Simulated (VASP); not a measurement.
# Ge (Fd-3m) in VASP: single point with PBEsol

Aim: the single point of Ge with PBEsol.

All numbers are computed with VASP 6.6.1; they aren't measurements. Logs are shortened: lines on timing, memory, paths and dates and some standing lists are left out, and cuts for length are marked.

### 1 The cell of the first run

It takes space group Fd-3m (No. 227, cubic). Conventional cell: a = 5.676 Å, b = 5.676 Å, c = 5.676 Å, α = 90.00°, β = 90.00°, γ = 90.00°. Within 3.2 Å of Ge (site symmetry -43m) lie 4 Ge at 2.46 Å.

### 2 Single point, PBEsol

INCAR

```
ALGO = Normal
EDIFF = 1E-6
ENCUT = 500
GGA = PS
GGA_COMPAT = F
ISIF = 2
ISMEAR = 0
LASPH = T
LCHARG = F
LREAL = F
LWAVE = F
NBANDS = 21
NELM = 120
PREC = Accurate
SIGMA = 0.1
```

KPOINTS

```
k-points
0
Gamma
  12 12 12
```

POSCAR

```
Ge
1.0
    0.0000000000      2.8378824550      2.8378824550
    2.8378824550      0.0000000000      2.8378824550
    2.8378824550      2.8378824550      0.0000000000
Ge
2
Direct
    0.0000000000      0.0000000000      0.0000000000
    0.2500000000      0.2500000000      0.2500000000
```

Potentials or basis: VASP PAW PBE potentials, release 64 (Ge_d).

Started as:

```console
$ cat potpaw_PBE.64/Ge_d/POTCAR > POTCAR
$ mpirun -np 1 vasp_std > vasp.out
```

OUTCAR:

```text
EDIFF = 1E-6
   ENCUT = 500
   GGA = PS
   ISIF = 2
   ISMEAR = 0
   LASPH = T
   LREAL = F
   NELM = 120
   PREC = Accurate

 ion  position               nearest neighbor table
   1  0.000  0.000  0.000-   2 2.46   2 2.46   2 2.46   2 2.46
   2  0.250  0.250  0.250-   1 2.46   1 2.46   1 2.46   1 2.46

  LATTYP: Found a face centered cubic cell.
 ALAT       =     5.6757649100

  Lattice vectors:

 A1 = (   0.0000000000,   2.8378824550,   2.8378824550)
 A2 = (   2.8378824550,   0.0000000000,   2.8378824550)
 A3 = (   2.8378824550,   2.8378824550,   0.0000000000)

Analysis of symmetry for initial positions (statically):
=====================================================================
 Subroutine PRICEL returns:
 Original cell was already a primitive cell.

 Routine SETGRP: Setting up the symmetry group for a
 face centered cubic supercell.

 Subroutine GETGRP returns: Found 48 space group operations
 (whereof 24 operations were pure point group operations)
 out of a pool of 48 trial point group operations.

The static configuration has the point symmetry T_d .
 The point group associated with its full space group is O_h .

Analysis of symmetry for dynamics (positions and initial velocities):
=====================================================================
 Subroutine PRICEL returns:
 Original cell was already a primitive cell.

 Routine SETGRP: Setting up the symmetry group for a
 face centered cubic supercell.

 Subroutine GETGRP returns: Found 48 space group operations
 (whereof 24 operations were pure point group operations)
 out of a pool of 48 trial point group operations.

The dynamic configuration has the point symmetry T_d .
 The point group associated with its full space group is O_h .

 Subroutine INISYM returns: Found 48 space group operations
 (whereof 24 operations are pure point group operations),
 and found     1 'primitive' translations

----------------------------------------------------------------------------------------

                                     Primitive cell

  volume of cell :      45.7102

  direct lattice vectors                    reciprocal lattice vectors
     0.000000000  2.837882455  2.837882455    -0.176187706  0.176187706  0.176187706
     2.837882455  0.000000000  2.837882455     0.176187706 -0.176187706  0.176187706
     2.837882455  2.837882455  0.000000000     0.176187706  0.176187706 -0.176187706

  length of vectors
[... 78 lines left out ...]
   LSORBIT =      F    spin-orbit coupling
   LASPH  =      T    aspherical Exc in radial PAW
   ENCUT  =  500.0 eV  36.75 Ry    6.06 a.u.   7.32  7.32  7.32*2*pi/ulx,y,z
   NELM   =    120;   NELMIN=  2; NELMDL= -5     # of ELM steps
   EDIFF  = 0.1E-05   stopping-criterion for ELM
   LREAL  =      F    real-space projection
   EDIFFG = 0.1E-04   stopping-criterion for IOM
   NSW    =      0    number of steps for IOM
   IBRION =     -1    ionic relax: 0-MD 1-quasi-New 2-CG
   NFREE  =      0    steps in history (QN), initial steepest desc. (CG)
   ISIF   =      2    stress and relaxation
   ISYM   =      2    0-nonsym 1-usesym 2-fastsym
   POTIM  = 0.5000    time-step for ionic-motion
   TEBEG  =    0.0;   TEEND  =   0.0 temperature during run
   PSTRESS=    0.0 pullay stress
   NELECT =      28.0000    total number of electrons
   NUPDOWN=      -1.0000    fix difference up-down
   EMIN   =  10.00;   EMAX   =-10.00  energy-range for DOS
   EFERMI =   0.00;   METHOD = LEGACY
   ISMEAR =     0;   SIGMA  =   0.10  broadening in eV -4-tet -1-fermi 0-gaus
   EFERMI_NEDOS =   21; number of points for ismear=-14 and -15
   IALGO  =     38    algorithm
   IMIX   =      4    mixing-type and parameters
     AMIX     =   0.40;   BMIX     =  1.00
     AMIX_MAG =   1.60;   BMIX_MAG =  1.00
  volume/ion in A,a.u.               =      22.86       154.23
  Fermi-wavevector in a.u.,A,eV,Ry     =   1.390347  2.627374 26.300931  1.933064
  Thomas-Fermi vector in A             =   2.514290
   LORBIT       =      0    0 simple, 1 ext, 2 COOP (PROOUT), +10 PAW based schemes
   GGA     = PS    functional components
   LHFCALC =     F    Hartree Fock is set to
   AEXX    =    0.0000 exact exchange contribution
   IVDW    =     0    specifies the selected vdW correction
   LEPSILON=     F    determine dielectric tensor
   LRPA    =     F    only Hartree local field effects (RPA)
 non-spin polarized calculation
 Gauss-broadening in eV      SIGMA  =   0.10
  energy-cutoff  :      500.00
  volume of cell :       45.71
 maximum number of plane-waves:      1211
 NGX is ok and might be reduce to    30

 number of electron      28.0000014 magnetization

 Free energy of the ion-electron system (eV)
  ---------------------------------------------------
  ext. energy  EPLUGINS =         0.00000000
  ---------------------------------------------------
  free energy    TOTEN  =        -9.87352237 eV

  energy without entropy =       -9.87327062  energy(sigma->0) =       -9.87339649

 E-fermi :   4.7779     XC(G=0): -10.0839

 val. band max:        4.7691120468   @ k =   0.0000   0.0000   0.0000
 cond. band min:       4.8629448366   @ k =   0.5000   0.0000   0.0000
 fundamental gap:      0.0938327898
 Fermi energy:         4.7778648142

 k-point     1 :       0.0000    0.0000    0.0000
  band No.  band energies     occupation
      1     -19.9800      2.00000
      2     -19.9800      2.00000
      3     -19.9800      2.00000
      4     -19.9440      2.00000
      5     -19.9440      2.00000
      6     -19.7371      2.00000
[... 565 lines left out ...]
     20      14.3692      0.00000
     21      14.9440      0.00000

 [... further k-points ...]

------------------------ aborting loop because EDIFF is reached ----------------------------------------

  FORCE on cell =-STRESS in cart. coord.  units (eV):
  Direction    XX          YY          ZZ          XY          YZ          ZX
  --------------------------------------------------------------------------------------
  -------------------------------------------------------------------------------------
  Total       -0.1380277     -0.1380277     -0.1380277      0.0000000      0.0000000     -0.0000000
  in kB       -4.8379736     -4.8379736     -4.8379736      0.0000000      0.0000000     -0.0000000
  external PRESSURE =      -4.8379736 kB  Pullay stress =       0.0000000 kB

 VOLUME and BASIS-vectors are now :
 -----------------------------------------------------------------------------
  energy-cutoff  :      500.00
  volume of cell :       45.71
      direct lattice vectors                 reciprocal lattice vectors
     0.000000000  2.837882455  2.837882455    -0.176187706  0.176187706  0.176187706
     2.837882455  0.000000000  2.837882455     0.176187706 -0.176187706  0.176187706
     2.837882455  2.837882455  0.000000000     0.176187706  0.176187706 -0.176187706

 POSITION                                       TOTAL-FORCE (eV/Angst)
 -----------------------------------------------------------------------------------
      0.00000      0.00000      0.00000        -0.000000     -0.000000      0.000000
      1.41894      1.41894      1.41894         0.000000      0.000000     -0.000000
 -----------------------------------------------------------------------------------
    total drift:                                0.000000     -0.000000      0.000000

  FREE ENERGIE OF THE ION-ELECTRON SYSTEM (eV)
  ---------------------------------------------------
  free  energy   TOTEN  =        -9.8735223683 eV

  energy  without entropy=       -9.8732706216  energy(sigma->0) =       -9.87339649
```

stdout:

```text
POSCAR found type information on POSCAR Ge
 POSCAR found :  1 types and       2 ions
 scaLAPACK will be used
 -----------------------------------------------------------------------------
|                                                                             |
|                                                                             |
|     You enforced a specific xc type in the INCAR file but a different       |
|     I HOPE YOU KNOW WHAT YOU ARE DOING!                                     |
|                                                                             |
 -----------------------------------------------------------------------------

 LDA part: xc-table for (Slater+PW92), standard interpolation
 POSCAR, INCAR and KPOINTS ok, starting setup
 FFT: planning ... GRIDC
 FFT: planning ... GRID_SOFT
 FFT: planning ... GRID
 WAVECAR not read
 entering main loop
```

Run time: 38 s. Hardware: 1 thread of Intel Xeon 8481C, shared host; peak memory 0.2 GiB.

Results:

* Free energy: -9.8735 eV
* Pressure: -0.5 GPa
* Band gap on the k mesh: zero (filled and empty bands touch)

Caveat: semilocal functionals underestimate gaps, and a narrow one can read as zero; the PAW data sets were made with another functional, which shifts forces and pressure a little.

The gap in the log of VASP goes by the Fermi energy; the results here count the filled bands.